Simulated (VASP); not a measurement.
Crystal: Co.

```
CELL_PARAMETERS angstrom
2.50710 0.00000 0.00000
-1.25355 2.17121 0.00000
0.00000 0.00000 4.06860
ATOMIC_POSITIONS crystal
Co 0.33333 0.66667 0.25000
Co 0.66667 0.33333 0.75000
```

* Program: VASP 6.6.1
* Task: relaxation of cell and atoms
* Functional: revPBE
* Potentials or basis: VASP PAW PBE potentials, release 64 (Co)
* Cutoff: 600 eV
* k mesh: 14 × 14 × 8
* Occupations: fermi-dirac, width 0.1 eV
* Spin: no spin polarisation

At the start: pressure -10.4 GPa; volume 11.07 Å³/atom.

Where does the relaxation end?

Over 12 steps the energy falls by 19.9 meV/atom and the volume is 10.51 Å³/atom (-5.1 %); space group P6_3/mmc (No. 194, to 0.05 Å).

Step by step:
```csv
step,energy change (eV),largest force (eV/Å),pressure (GPa),volume (Å³)
1,0.0000,0.0000,-10.44,22.15
2,0.0076,0.0000,14.44,19.91
3,-0.0396,0.0000,-0.01,21.03
4,-0.0396,0.0000,0.25,21.01
5,-0.0398,0.0000,0.20,21.01
6,-0.0398,0.0000,0.17,21.01
7,-0.0398,0.0000,0.21,21.01
8,-0.0398,0.0000,0.19,21.01
9,-0.0398,0.0000,0.24,21.01
10,-0.0398,0.0000,0.25,21.01
11,-0.0398,0.0000,-0.36,21.06
12,-0.0398,0.0000,0.05,21.03
```

Final structure:
```yaml
crystal:
  lattice:
    - [2.47041, 0.00000, 0.00000]
    - [-1.23520, 2.13944, 0.00000]
    - [0.00000, 0.00000, 3.97848]
  atoms:
    - { symbol: Co, position: [0.33333, 0.66667, 0.25000] }
    - { symbol: Co, position: [0.66667, 0.33333, 0.75000] }
```

Caveat: the PAW data sets were made with another functional, which shifts forces and pressure a little; the run has no spin polarisation.

Cost: the revPBE cell relaxation behind this (2 atoms in its input) took 2 min of wall time on one MPI rank of Intel Xeon Platinum 8488C (Sapphire Rapids). The command was `mpirun -np 1 vasp_std > vasp.out`. The host was shared with other jobs, which can slow a run.
